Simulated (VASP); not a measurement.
# AlCo (P4/mmm) in VASP: single point with PBEsol

Aim: the single point of AlCo with PBEsol.

Everything below comes from runs of VASP 6.6.1. Logs are shortened: lines on timing, memory, paths and dates and some standing lists are left out, and cuts for length are marked.

### 1 The cell of the first run

It takes space group P4/mmm (No. 123, tetragonal). Conventional cell: a = 2.823 Å, b = 2.823 Å, c = 3.070 Å, α = 90.00°, β = 90.00°, γ = 90.00°. Al (site symmetry 4/mmm) has 8 Co at 2.52 Å and 6 Al at 2.82 to 3.07 Å within 3.3 Å. Within 3.3 Å of Co (site symmetry 4/mmm) lie 8 Al at 2.52 Å and 6 Co at 2.82 to 3.07 Å.

### 2 Single point, PBEsol (strain +0.0875 x Voigt [1, 0, 0, 0, 0, 0])

INCAR

```
PREC = Accurate
ENCUT = 520
EDIFF = 1E-7
ISMEAR = 0
SIGMA = 0.15
LREAL = False
LASPH = True
NELM = 80
ALGO = Fast
ISIF = 2
LWAVE = False
LCHARG = True
GGA = PS
LELF = True
LVHAR = True
NBANDS = 13
```

KPOINTS

```
regular mesh
0
Gamma
  22 22 22
```

POSCAR

```
AlCo
1.0
    3.0695617701      0.0000000000      0.0000000000
    0.0000000000      2.8225855357      0.0000000000
    0.0000000000      0.0000000000      2.8225855357
Al Co
1 1
Direct
    0.0000000000      0.0000000000      0.0000000000
    0.5000000000      0.5000000000      0.5000000000
```

Potentials or basis: VASP PAW PBE potentials, release 64 (Al, Co).

Run with:

```sh
$ cat potpaw_PBE.64/Al/POTCAR potpaw_PBE.64/Co/POTCAR > POTCAR
$ mpirun -np 1 vasp_std > vasp.out
```

OUTCAR:

```text
PREC = Accurate
   ENCUT = 520
   EDIFF = 1E-7
   ISMEAR = 0
   LREAL = False
   LASPH = True
   NELM = 80
   ISIF = 2
   GGA = PS

 ion  position               nearest neighbor table
   1  0.000  0.000  0.000-   2 2.52   2 2.52   2 2.52   2 2.52   2 2.52   2 2.52   2 2.52   2 2.52

   2  0.500  0.500  0.500-   1 2.52   1 2.52   1 2.52   1 2.52   1 2.52   1 2.52   1 2.52   1 2.52

  LATTYP: Found a simple tetragonal cell.
 ALAT       =     2.8225855357
 C/A-ratio  =     1.0875000000

  Lattice vectors:

 A1 = (   0.0000000000,   2.8225855357,   0.0000000000)
 A2 = (   0.0000000000,   0.0000000000,   2.8225855357)
 A3 = (   3.0695617701,   0.0000000000,   0.0000000000)

Analysis of symmetry for initial positions (statically):
=====================================================================
 Subroutine PRICEL returns:
 Original cell was already a primitive cell.

 Routine SETGRP: Setting up the symmetry group for a
 simple tetragonal supercell.

 Subroutine GETGRP returns: Found 16 space group operations
 (whereof 16 operations were pure point group operations)
 out of a pool of 16 trial point group operations.

The static configuration has the point symmetry D_4h.

Analysis of symmetry for dynamics (positions and initial velocities):
=====================================================================
 Subroutine PRICEL returns:
 Original cell was already a primitive cell.

 Routine SETGRP: Setting up the symmetry group for a
 simple tetragonal supercell.

 Subroutine GETGRP returns: Found 16 space group operations
 (whereof 16 operations were pure point group operations)
 out of a pool of 16 trial point group operations.

The dynamic configuration has the point symmetry D_4h.

 Subroutine INISYM returns: Found 16 space group operations
 (whereof 16 operations are pure point group operations),
 and found     1 'primitive' translations

----------------------------------------------------------------------------------------

                                     Primitive cell

  volume of cell :      24.4552

  direct lattice vectors                    reciprocal lattice vectors
     3.069561770  0.000000000  0.000000000     0.325779403  0.000000000  0.000000000
     0.000000000  2.822585536  0.000000000     0.000000000  0.354285100  0.000000000
     0.000000000  0.000000000  2.822585536     0.000000000  0.000000000  0.354285100

  length of vectors
     3.069561770  2.822585536  2.822585536     0.325779403  0.354285100  0.354285100

  position of ions in fractional coordinates (direct lattice)
     0.000000000  0.000000000  0.000000000
     0.500000000  0.500000000  0.500000000

  ion indices of the primitive-cell ions
   primitive index   ion index
                 1           1
                 2           2

----------------------------------------------------------------------------------------

 KPOINTS: regular mesh

Automatic generation of k-mesh.
 Grid dimensions read from file:
 generate k-points for:   22   22   22

 Generating k-lattice:

  Cartesian coordinates                     Fractional coordinates (reciprocal lattice)
     0.014808155  0.000000000  0.000000000     0.045454545  0.000000000  0.000000000
     0.000000000  0.016103868  0.000000000     0.000000000  0.045454545  0.000000000
     0.000000000  0.000000000  0.016103868     0.000000000  0.000000000  0.045454545

  Length of vectors
     0.014808155  0.016103868  0.016103868

  Shift w.r.t. Gamma in fractional coordinates (k-lattice)
     0.000000000  0.000000000  0.000000000

 Subroutine IBZKPT returns following result:
 ===========================================

 Found    936 irreducible k-points:

 Following reciprocal coordinates:
            Coordinates               Weight
  0.000000  0.000000  0.000000      1.000000
  0.045455  0.000000  0.000000      2.000000
  0.090909  0.000000  0.000000      2.000000
  0.136364  0.000000  0.000000      2.000000
  0.181818  0.000000  0.000000      2.000000
  0.227273  0.000000  0.000000      2.000000
[... 16 lines left out ...]
  0.454545  0.045455  0.000000      8.000000
  0.500000  0.045455  0.000000      4.000000
 [... further k-points ...]
   k-points           NKPTS =    936   k-points in BZ     NKDIM =    936   number of bands    NBANDS=     13
   number of dos      NEDOS =    301   number of ions     NIONS =      2
   total plane-waves  NPLWV =  13824
   dimension x,y,z NGX =    24 NGY =   24 NGZ =   24
   dimension x,y,z NGXF=    48 NGYF=   48 NGZF=   48
   ions per type =               1   1
   NGX,Y,Z   is equivalent  to a cutoff of  13.00, 14.14, 14.14 a.u.
   NGXF,Y,Z  is equivalent  to a cutoff of  26.00, 28.27, 28.27 a.u.
 SYSTEM =  unknown system
   PREC   = accura    normal or accurate (medium, high low for compatibility)
   ISTART =      0    job   : 0-new  1-cont  2-samecut
   ICHARG =      2    charge: 1-file 2-atom 10-const
   ISPIN  =      1    spin polarized calculation?
   LNONCOLLINEAR =      F non collinear calculations
   LSORBIT =      F    spin-orbit coupling
   LASPH  =      T    aspherical Exc in radial PAW
   ENCUT  =  520.0 eV  38.22 Ry    6.18 a.u.   5.71  5.25  5.25*2*pi/ulx,y,z
   NELM   =     80;   NELMIN=  2; NELMDL= -5     # of ELM steps
   EDIFF  = 0.1E-06   stopping-criterion for ELM
   LREAL  =      F    real-space projection
   EDIFFG = 0.1E-05   stopping-criterion for IOM
   NSW    =      0    number of steps for IOM
   IBRION =     -1    ionic relax: 0-MD 1-quasi-New 2-CG
   NFREE  =      0    steps in history (QN), initial steepest desc. (CG)
   ISIF   =      2    stress and relaxation
   ISYM   =      2    0-nonsym 1-usesym 2-fastsym
   POTIM  = 0.5000    time-step for ionic-motion
   TEBEG  =    0.0;   TEEND  =   0.0 temperature during run
   PSTRESS=    0.0 pullay stress
   NELECT =      12.0000    total number of electrons
   NUPDOWN=      -1.0000    fix difference up-down
   EMIN   =  10.00;   EMAX   =-10.00  energy-range for DOS
   EFERMI =   0.00;   METHOD = LEGACY
   ISMEAR =     0;   SIGMA  =   0.15  broadening in eV -4-tet -1-fermi 0-gaus
   EFERMI_NEDOS =   21; number of points for ismear=-14 and -15
   IALGO  =     68    algorithm
   IMIX   =      4    mixing-type and parameters
     AMIX     =   0.40;   BMIX     =  1.00
     AMIX_MAG =   1.60;   BMIX_MAG =  1.00
  volume/ion in A,a.u.               =      12.23        82.52
  Fermi-wavevector in a.u.,A,eV,Ry     =   1.291254  2.440116 22.685499  1.667337
  Thomas-Fermi vector in A             =   2.423035
   LORBIT       =      0    0 simple, 1 ext, 2 COOP (PROOUT), +10 PAW based schemes
   GGA     = PS    functional components
   LHFCALC =     F    Hartree Fock is set to
   AEXX    =    0.0000 exact exchange contribution
   IVDW    =     0    specifies the selected vdW correction
   LEPSILON=     F    determine dielectric tensor
   LRPA    =     F    only Hartree local field effects (RPA)
 non-spin polarized calculation
 RMM-DIIS sequential band-by-band and
 Gauss-broadening in eV      SIGMA  =   0.15
  energy-cutoff  :      520.00
  volume of cell :       24.46
 maximum number of plane-waves:       680
 NGX is ok and might be reduce to    24
   NGX = 11   NGY = 11   NGZ = 11

 number of electron      12.0000002 magnetization

 Free energy of the ion-electron system (eV)
  ---------------------------------------------------
  ext. energy  EPLUGINS =         0.00000000
  ---------------------------------------------------
  free energy    TOTEN  =       -12.96289740 eV

  energy without entropy =      -12.95092481  energy(sigma->0) =      -12.95691111

 E-fermi :   9.5701     XC(G=0): -12.1166

 val. band max:        9.5683140495   @ k =   0.5000   0.3636   0.1818
 cond. band min:       9.5706955488   @ k =   0.4091   0.1364   0.0455
 fundamental gap:      0.0023814993
 Fermi energy:         9.5701372505

 k-point     1 :       0.0000    0.0000    0.0000
  band No.  band energies     occupation
      1      -0.9775      2.00000
      2       6.9267      2.00000
      3       7.0515      2.00000
      4       8.9227      2.00000
      5       8.9227      2.00000
      6       9.1818      1.99975
      7      13.5805      0.00000
      8      16.4219      0.00000
      9      16.4219      0.00000
     10      17.6896      0.00000
     11      18.5413      0.00000
     12      24.1149      0.00000
     13      30.1486      0.00000

 k-point     2 :       0.0455    0.0000    0.0000
  band No.  band energies     occupation
      1      -0.9438      2.00000
      2       6.9135      2.00000
      3       7.0591      2.00000
      4       8.9090      2.00000
      5       8.9090      2.00000
      6       9.1830      1.99974
      7      13.3078      0.00000
      8      16.4675      0.00000
      9      16.4675      0.00000
     10      17.9944      0.00000
     11      18.5340      0.00000
     12      24.1736      0.00000
     13      29.7279      0.00000

 k-point     3 :       0.0909    0.0000    0.0000
  band No.  band energies     occupation
      1      -0.8428      2.00000
      2       6.8688      2.00000
      3       7.0813      2.00000
      4       8.8698      2.00000
      5       8.8698      2.00000
      6       9.1866      1.99970
      7      12.6694      0.00000
      8      16.6028      0.00000
      9      16.6028      0.00000
     10      18.5124      0.00000
     11      18.7258      0.00000
     12      24.3573      0.00000
     13      28.8601      0.00000

 k-point     4 :       0.1364    0.0000    0.0000
  band No.  band energies     occupation
      1      -0.6752      2.00000
      2       6.7776      2.00000
      3       7.1167      2.00000
      4       8.8094      2.00000
      5       8.8094      2.00000
      6       9.1922      1.99963
      7      11.9162      0.00000
      8      16.8234      0.00000
      9      16.8234      0.00000
     10      18.4774      0.00000
     11      19.6209      0.00000
     12      24.6891      0.00000
     13      27.8852      0.00000

 k-point     5 :       0.1818    0.0000    0.0000
  band No.  band energies     occupation
      1      -0.4420      2.00000
      2       6.6143      2.00000
      3       7.1627      2.00000
      4       8.7342      2.00000
      5       8.7342      2.00000
      6       9.1994      1.99953
      7      11.1908      0.00000
      8      17.1230      0.00000
      9      17.1230      0.00000
     10      18.4307      0.00000
     11      20.5202      0.00000
     12      25.2044      0.00000
     13      26.9008      0.00000
[... 257 lines left out ...]
 k-point    22 :       0.4091    0.0455    0.0000
  band No.  band energies     occupation
      1       1.6567      2.00000
      2       4.2465      2.00000
      3       7.4253      2.00000
      4       8.3560      2.00000
      5       8.3816      2.00000
      6       9.2204      1.99902
      7       9.5053      1.45889
      8      17.8130      0.00000
      9      19.6015      0.00000
     10      19.6195      0.00000
     11      22.1269      0.00000
     12      22.4720      0.00000
     13      23.7789      0.00000

 k-point    23 :       0.4545    0.0455    0.0000
  band No.  band energies     occupation
      1       2.1946      2.00000
      2       3.6285      2.00000
      3       7.4514      2.00000
      4       8.3273      2.00000
      5       8.3508      2.00000
      6       9.2241      1.99890
      7       9.4503      1.74136
      8      17.8825      0.00000
      9      20.0500      0.00000
     10      20.2599      0.00000
     11      21.4636      0.00000
     12      21.7025      0.00000
     13      24.1044      0.00000

 k-point    24 :       0.5000    0.0455    0.0000
  band No.  band energies     occupation
      1       2.5583      2.00000
      2       3.2364      2.00000
      3       7.4604      2.00000
      4       8.3175      2.00000
      5       8.3404      2.00000
      6       9.2253      1.99885
      7       9.4340      1.80066
      8      17.9021      0.00000
      9      20.3774      0.00000
     10      20.8399      0.00000
     11      21.0674      0.00000
     12      21.0797      0.00000
     13      24.2360      0.00000

 [... further k-points ...]

------------------------ aborting loop because EDIFF is reached ----------------------------------------

  FORCE on cell =-STRESS in cart. coord.  units (eV):
  Direction    XX          YY          ZZ          XY          YZ          ZX
  --------------------------------------------------------------------------------------
  -------------------------------------------------------------------------------------
  Total       -2.7361201     -1.5658049     -1.5658049      0.0000000      0.0000000     -0.0000000
  in kB     -179.2565943   -102.5835309   -102.5835309      0.0000000      0.0000000     -0.0000000
  external PRESSURE =    -128.1412187 kB  Pullay stress =       0.0000000 kB

 VOLUME and BASIS-vectors are now :
 -----------------------------------------------------------------------------
  energy-cutoff  :      520.00
  volume of cell :       24.46
      direct lattice vectors                 reciprocal lattice vectors
     3.069561770  0.000000000  0.000000000     0.325779403  0.000000000  0.000000000
     0.000000000  2.822585536  0.000000000     0.000000000  0.354285100  0.000000000
     0.000000000  0.000000000  2.822585536     0.000000000  0.000000000  0.354285100

 POSITION                                       TOTAL-FORCE (eV/Angst)
 -----------------------------------------------------------------------------------
      0.00000      0.00000      0.00000         0.000000      0.000000      0.000000
      1.53478      1.41129      1.41129         0.000000      0.000000      0.000000
 -----------------------------------------------------------------------------------
    total drift:                                0.000000     -0.000000     -0.000000

  FREE ENERGIE OF THE ION-ELECTRON SYSTEM (eV)
  ---------------------------------------------------
  free  energy   TOTEN  =       -12.9628974013 eV

  energy  without entropy=      -12.9509248094  energy(sigma->0) =      -12.95691111
```

Wall time 2.9 min (1 thread of Intel Xeon Platinum 8259CL at 2.50GHz (Skylake/Cascade Lake), shared host); peak memory 0.41 GiB.

Results:

```yaml
Free_energy: -12.9629 eV
Pressure: -12.8 GPa
Band_gap_on_the_k_mesh: zero (bands 6 and 7 overlap by 2.61 eV)
```

Caveat: the cell differs from its parent crystal (strain +0.0875 x Voigt [1, 0, 0, 0, 0, 0]); the cell stands under tension; the PAW data sets were made with another functional, which shifts forces and pressure a little; the run has no spin polarisation. Spin polarisation is off, so any magnetic state and its effect on volume and gap are missing.
